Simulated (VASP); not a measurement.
Fe: single point with PBE

Crystal: Fe.

```
CELL_PARAMETERS angstrom
-1.39500 1.39500 1.39500
1.39500 -1.39500 1.39500
1.39500 1.39500 -1.39500
ATOMIC_POSITIONS crystal
Fe 0.00000 0.00000 0.00000
```

| Item | Value |
| --- | --- |
| Program | VASP 6.6.1 |
| Task | single point |
| Functional | PBE |
| Potentials or basis | VASP PAW PBE potentials, release 64 (Fe) |
| Cutoff | 600 eV |
| k mesh | 8 × 8 × 8 |
| Occupations | gaussian, width 0.1 eV |
| Spin | collinear spin, ferromagnetic start |
| Starting moments | [2.5] μB |

| Property | Result |
| --- | --- |
| Pressure | 7.4 GPa |
| Band gap on the k mesh | zero (filled and empty bands overlap) |
| Net moment | 2.00 μB per cell |
| Site moments | Fe +1.99 μB |
| Valence electrons inside the program's atomic spheres | Fe 7.37 |

Levels at points of the mesh, in eV from the Fermi level:
Spin up:
```
           k point  band 1  band 2  band 3  band 4  band 5  band 6  band 7  band 8  band 9  band 10
(0.00, 0.00, 0.00)   -8.73   -2.36   -2.36   -2.36   -1.10   -1.10   25.44   25.44   25.44    30.81
(0.50, 0.00, 0.00)   -5.17   -3.53   -1.01   -0.89    0.48    0.52    7.78   18.72   20.95    24.17
(0.50, 0.50, 0.50)   -5.14   -5.14    0.23    0.23    0.23   10.25   10.25   10.25   16.10    16.10
```
Spin down:
```csv
k point,band 1,band 2,band 3,band 4,band 5,band 6,band 7
"(0.00, 0.00, 0.00)",-8.58,-0.67,-0.67,-0.67,1.54,1.54,25.18
"(0.50, 0.00, 0.00)",-4.01,-2.02,0.58,1.38,1.81,2.50,9.02
"(0.50, 0.50, 0.50)",-3.41,-3.41,2.18,2.18,2.18,10.47,10.47
```

Run time: 14 s on 1 thread of Intel Xeon 8481C (shared host), peak memory 0.14 GiB.

Caveat: the k points lie up to 0.40 Å⁻¹ apart, too coarse for converged energies and pressures of a metal.
